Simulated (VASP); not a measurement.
Sn: elastic constants with LDA

The system is Sn.

```
CELL_PARAMETERS angstrom
-1.89465 1.89465 1.89465
1.89465 -1.89465 1.89465
1.89465 1.89465 -1.89465
ATOMIC_POSITIONS crystal
Sn 0.00000 0.00000 0.00000
```

```
Program                   : VASP 6.6.1
Task                      : elastic constants
Functional                : LDA
Potentials or basis       : VASP PAW LDA potentials, release 64 (Sn_d)
Cutoff                    : 600 eV
k mesh                    : 7 × 7 × 7
Occupations               : fermi-dirac, width 0.05 eV
Spin                      : no spin polarisation
Dipole correction         : no
Ions in elastic constants : relaxed
Further INCAR settings    : ALGO = Normal; EDIFF = 1e-08; NBANDS = 13; IBRION = 6; POTIM = 0.015; NSW = 1; ISIF = 3
```

| Item | Value |
| --- | --- |
| Elastic constants C11, C12, C44 | 82, 29, -7 GPa |
| Voigt bulk modulus | 47 GPa |

Elastic tensor in Voigt notation (GPa, in the Cartesian axes of the cell as first typed):
```
82 29 29  0  0  0
29 82 29  0  0  0
29 29 82  0  0  0
 0  0  0 -7  0  0
 0  0  0  0 -7  0
 0  0  0  0  0 -7
```

Clamped-ion elastic tensor (GPa):
```
82 29 29  0  0  0
29 82 29  0  0  0
29 29 82  0  0  0
 0  0  0 -7  0  0
 0  0  0  0 -7  0
 0  0  0  0  0 -7
```

It took 2.3 min on 1 thread of Intel(R) Xeon(R) Platinum 8488C (Sapphire Rapids), with other jobs on the host, peak memory 0.21 GiB.

Note on the elastic constants: the cell is under a tension of 3.1 GPa (a pressure of −3.1 GPa), the mean of the first three numbers on the first "in kB" line of OUTCAR. By convention, VASP's IBRION = 6 tables give the curvature of the energy in logarithmic strain, while the moduli and stability follow from the slopes of stress against strain. In a stressed cell the two differ by the pressure in the nine constants of the upper-left block (C11, C12, …, C33). So 3.1 GPa was taken from those nine, and the others, such as C44, are unchanged. That makes C11 82 GPa in place of 85, and the Voigt bulk modulus 47 GPa in place of 50.

Caveat: the cell is under stress, which shifts elastic constants; the elastic tensor has a negative eigenvalue, so either the cell is unstable as it stands or the mesh is too thin.
